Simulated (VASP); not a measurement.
Runs of VASP 6.6.1 on SbRh (rocksalt type). The structure is that of space group Fm-3m (No. 225), or close to it. The cells are those of the table. 

| task | cell | cutoff (eV) | gap on the mesh (eV) | pressure (GPa) |
| --- | --- | --- | --- | --- |
| electric field gradients | a = 3.861 Å, angles 60.0°, 2 atoms | 400 | none | (a) |
| single point | a = 3.886 Å, angles 60.0°, 2 atoms | 500 | none | -4.7 |
| single point | a = 3.783 Å, angles 60.0°, 2 atoms | 500 | none | 5.3 |
| relaxation of cell and atoms | relaxed from a = 3.812 Å, angles 60.0°, 2 atoms | 500 | none | 0.0 |

Alike in all rows: level PBE; potentials or basis VASP PAW PBE potentials, release 64 (Rh_pv, Sb); no spin polarisation; k mesh 12 × 12 × 12; smearing fermi-dirac 0.08 eV.

Question: Estimate the missing entries.

Answer: (a) -3.1.

Caveats: spin-orbit coupling is left out, which moves the levels of the heavy elements; the cell stands under tension (at least some runs); the cell stands under pressure (at least some runs).

A k mesh can miss the band edges, and the runs leave out spin-orbit coupling on Rh, Sb.

A gap of «none» marks levels without a gap at the run's occupations.

Time and hardware: 4 timed runs behind this (inputs of 2 atoms) needed 20 to 74 s of wall time each, on one MPI rank of Intel Xeon 8481C or Intel Xeon Platinum 8259CL (Skylake/Cascade Lake). Of these: PBE single point (2 runs), 20 to 29 s each; PBE cell relaxation, 74 s. This isn't a like-for-like benchmark. The hosts were shared with other jobs, which can slow a run.
